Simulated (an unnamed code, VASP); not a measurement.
## TiAl3 in VASP and in the unnamed code

```
Ti Al
1.0
     0.00007   -3.81528   -0.00007
    -3.81504    0.00007    0.00019
     0.00044   -0.00017   -8.55498
Ti Al
2 6
Cartesian
  0.0002 -0.0002 0.0002
  -1.9073 -1.9075 -4.2775
  -1.9073 -1.9079 0.0002
  -3.8149 -3.8150 -4.2777
  -1.9076 0.0002 -2.1389
  0.0004 -1.9079 -6.4164
  0.0000 -1.9077 -2.1385
  -1.9071 -0.0002 -6.4160
```

Change from the starting cell: all atoms moved at random, sigma 0.1 Å a component, cell strained at random, sigma 0.01; relaxed back.

Alike in both runs: functional PBEsol; k mesh 10 × 10 × 4; occupations gaussian, width 0.15 eV; no spin polarisation.

The unnamed code relaxed the structure, and its values are those at the end. VASP's run is a single point on that final structure, the one shown.

|  | VASP | unnamed code |
| --- | --- | --- |
| version | VASP 6.6.1 | unnamed code |
| potentials or method | VASP PAW PBE potentials, release 64 (Ti_sv, Al) | scalar-relativistic, plane waves, PAW |
| plane-wave cutoff (eV) | 550 | 420 |
| valence electrons in the cell | 42 | 42 |

|  | VASP | unnamed code | unnamed code less VASP |
| --- | --- | --- | --- |
| gap on the k mesh at the Fermi level (eV) | none | none | - |
| pressure (GPa) | 0.1 | 0.0 | -0.10 |

VASP's potentials were made for PBE, not for PBEsol. A gap of «none» marks a metal or a gap that the smearing closes.

Cost of the runs:

|  | VASP | unnamed code |
| --- | --- | --- |
| wall time | not given | 245 s |
| run on | 4 cores (one MPI rank each) | 2 threads |
| processor | AMD EPYC 7R43 (Zen 3) | Arm Neoverse V2 |
| launch command | `mpirun -np 4 vasp_std > vasp.out` | `dft run input.yaml --threads 2 --pin off --max-ram 5120MiB --backend cpu --events-out ev --progress --plain --runs-dir out` |

Each run was timed once on a host shared with other jobs, which can slow it. The unnamed code's time covers its whole relaxation, of 6 steps. The unnamed code was a development build. These times show the scale of the cost.
